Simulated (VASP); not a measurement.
HC18N, 20 atoms in the cell. The cell holds a slab with vacuum, 20 atoms: a = 7.398 Å, b = 7.398 Å, c = 12.000 Å, α = 90.00°, β = 90.00°, γ = 120.00°. 

| Quantity | Value |
| --- | --- |
| Program | VASP 6.6.1 |
| Task | single point |
| Functional | r2SCAN |
| Dispersion | D3(BJ) |
| Potentials or basis | VASP PAW PBE potentials, release 64 (C, N, H) |
| Cutoff | 520 eV |
| k mesh | 2 × 2 × 1 |
| Occupations | gaussian, width 0.05 eV |
| Spin | no spin polarisation |
| Dipole correction | no |
| Further INCAR settings | LREAL = Auto; ALGO = Normal; EDIFF = 1e-07; NBANDS = 55 |

Potentials or basis: VASP PAW PBE potentials, release 64 (C, N, H).

The run is started by

```bash
$ cat potpaw_PBE.64/C/POTCAR potpaw_PBE.64/N/POTCAR potpaw_PBE.64/H/POTCAR > POTCAR
$ cp INCAR.step1 INCAR
$ mpirun -np 1 vasp_std > vasp.out
$ cp INCAR.step2 INCAR
$ mpirun -np 1 vasp_std > vasp.out
```

Hardware: 1 thread of AMD EPYC 9R45 96-Core Processor (Zen 5), with other jobs on the host.

How long does it take, and how much memory?

Wall time 10 min on 1 thread of AMD EPYC 9R45 96-Core Processor (Zen 5) (shared host), peak memory 0.68 GiB. Counts: k points 4.
